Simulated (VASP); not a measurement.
Here is a VASP 6.6.1 calculation.

Contents of INCAR:

```
ALGO = Normal
EDIFF = 1E-8
ENCUT = 660
GGA_COMPAT = F
IBRION = 6
ISIF = 3
ISMEAR = 0
IVDW = 12
KPAR = 4
LASPH = T
LCHARG = F
LMIXTAU = T
LREAL = F
LWAVE = F
METAGGA = R2SCAN
NBANDS = 16
NELM = 120
NFREE = 2
NSW = 1
POTIM = 0.015
PREC = Accurate
SIGMA = 0.01
VDW_A1 = 0.49484001
VDW_A2 = 5.73083694
VDW_S6 = 1.0
VDW_S8 = 0.78981345
```

File KPOINTS:

```
k-points
0
Gamma
  10 10 10
```

Contents of POSCAR:

```
CuCl
1.0
    0.0000000000      2.6121000000      2.6121000000
    2.6121000000      0.0000000000      2.6121000000
    2.6121000000      2.6121000000      0.0000000000
Cu Cl
1 1
Direct
    0.0000000000      0.0000000000      0.0000000000
    0.2500000000      0.2500000000      0.2500000000
```

Potentials or basis: VASP PAW PBE potentials, release 64 (Cu, Cl).

The run is started by

```console
$ cat potpaw_PBE.64/Cu/POTCAR potpaw_PBE.64/Cl/POTCAR > POTCAR
$ mpirun -np 4 vasp_std > vasp.out
```

Problem. Predict the elastic constants C11, C12, C44.

Solution. 82, 77, 5 GPa.

Problem. Estimate the Voigt bulk modulus.

Solution. 79 GPa.

Problem. Predict the dispersion energy per atom.

Solution. -0.148 eV.

Problem. Predict the highest phonon frequency at Γ, LO-TO splitting left out.

Solution. 198 cm⁻¹.

Elastic tensor in Voigt notation (GPa, in the Cartesian axes of the cell as first typed):
```
82 77 77  0  0  0
77 82 77  0  0  0
77 77 82  0  0  0
 0  0  0  5  0  0
 0  0  0  0  5  0
 0  0  0  0  0  5
```

Note on the elastic constants: the cell is under a pressure of 3.9 GPa, the mean of the first three numbers on OUTCAR's first "in kB" line. By convention, VASP's IBRION = 6 tables give the curvature of the energy in logarithmic strain, while the moduli and stability follow from the slopes of stress against strain. In a stressed cell the two differ by the pressure in the nine constants of the upper-left block (C11, C12, …, C33). So 3.9 GPa was added to those nine, and the others, such as C44, are unchanged. That makes C11 82 GPa in place of 78, and the Voigt bulk modulus 79 GPa in place of 75.

Caveat: the cell is under stress, which shifts elastic constants; the PAW data sets were made with another functional, which shifts forces and pressure a little.

The r2SCAN+D3(BJ) elastic-constant run behind this (2 atoms in its input) needed 33 min on 4 MPI ranks of Intel Xeon Platinum 8488C (Sapphire Rapids). The host was shared with other jobs.
